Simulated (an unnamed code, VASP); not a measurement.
**La: VASP beside the unnamed code**

```xyz
4
Lattice="3.7727 0.0000 0.0000 -1.8863 3.2673 0.0000 0.0000 0.0000 12.1127" Properties=species:S:1:pos:R:3 pbc="T T T"
La    0.0000    0.0000    0.0000
La   -1.8863    3.2673    6.0564
La    0.0000    2.1782    9.0845
La    1.8863    1.0891    3.0282
```

Alike in both runs: task single point; functional PBE; k mesh 13 × 13 × 4; occupations fermi-dirac, width 0.1 eV; no spin polarisation.

```csv
,VASP,unnamed code
version,VASP 6.6.1,unnamed code
potentials or method,"VASP PAW PBE potentials, release 64 (La)","plane waves (420 eV) with PAW, scalar-relativistic"
plane-wave cutoff (eV),520,420
valence electrons in the cell,44,44
```

```csv
,VASP,unnamed code,unnamed code less VASP
pressure (GPa),0.0,0.0,-0.07
```

Spin-orbit coupling is off throughout.

Run times:

|  | VASP | unnamed code |
| --- | --- | --- |
| wall time | not given | 26 s |
| run on | 1 core | 1 thread |
| processor | Intel Xeon Platinum 8488C (Sapphire Rapids) | Intel Xeon Platinum 8259CL (Skylake/Cascade Lake) |
| launch command | `mpirun -np 1 vasp_std > vasp.out` | `dft run input.yaml --threads 1 --pin off --max-ram 3584MiB --backend cpu --events-out ev --progress --plain --runs-dir out` |

Each run was timed once on a host shared with other jobs, which can slow it. A run may also have computed things that aren't shown. The unnamed code was a development build. These times show the scale of the cost.
